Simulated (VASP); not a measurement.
# CaO: relaxation of cell and atoms with PBE

The system is CaO.

```
CELL_PARAMETERS angstrom
0.00000 2.25129 2.25129
2.25129 0.00000 2.25129
2.25129 2.25129 0.00000
ATOMIC_POSITIONS crystal
Ca 0.00000 0.00000 0.00000
O 0.50000 0.50000 0.50000
```

```
Program                : VASP 6.6.1
Task                   : relaxation of cell and atoms
Functional             : PBE
Potentials or basis    : VASP PAW PBE potentials, release 64 (Ca_sv, O)
Cutoff                 : 600 eV
k mesh                 : 10 × 10 × 10
Occupations            : gaussian, width 0.02 eV
Spin                   : no spin polarisation
Target pressure        : 35 GPa
Dipole correction      : no
Further INCAR settings : ALGO = Normal; EDIFF = 1e-07; IBRION = 2; EDIFFG = -0.002; NSW = 100; ISIF = 3
```

```
Relaxed volume                                             : 11.48 Å³/atom
Relaxed cell                                               : a = 3.190 Å, b = 3.190 Å, c = 3.190 Å, α = 60.00°, β = 60.00°, γ = 60.00°
Space group after relaxing (to 0.1 Å)                      : Fm-3m (No. 225)
Energy change on relaxing (the run minimises the enthalpy) : -15.2 meV/atom
Ionic steps                                                : 3
Pressure after relaxing                                    : 35.0 GPa
Band gap on the k mesh                                     : 3.48 eV (least direct gap 3.78 eV)
```

The path:
```csv
step,energy change (eV),largest force (eV/Å),pressure (GPa),volume (Å³)
1,0.0000,0.0000,36.46,22.82
2,-0.0746,0.0000,32.83,23.17
3,-0.0303,0.0000,35.00,22.96
```

Final structure:
```yaml
crystal:
  lattice:
    - [0.00000, 2.25576, 2.25576]
    - [2.25576, 0.00000, 2.25576]
    - [2.25576, 2.25576, 0.00000]
  atoms:
    - { symbol: Ca, position: [0.00000, 0.00000, 0.00000] }
    - { symbol: O, position: [0.50000, 0.50000, 0.50000] }
```

Levels at points of the mesh, in eV from the valence-band top:
```csv
k point,band 4,band 5,band 6,band 7,band 8,band 9,band 10,band 11,band 12
"(0.00, 0.00, 0.00)",-17.51,-15.91,0.00,0.00,0.00,6.44,6.63,6.63,6.63
"(0.50, 0.00, 0.00)",-17.59,-13.71,-3.12,-1.65,-1.65,7.95,9.40,9.40,10.06
"(0.50, 0.50, 0.00)",-17.93,-15.73,-1.11,-0.29,-0.29,3.48,9.55,9.98,10.85
```

Run time: 46 s on 1 thread of Intel Xeon 8481C, with other jobs on the host, peak memory 0.17 GiB.

Caveat: the cell is relaxed towards a set pressure, so the run minimises the enthalpy, not the energy. Zero-point motion and thermal expansion aren't in these numbers.
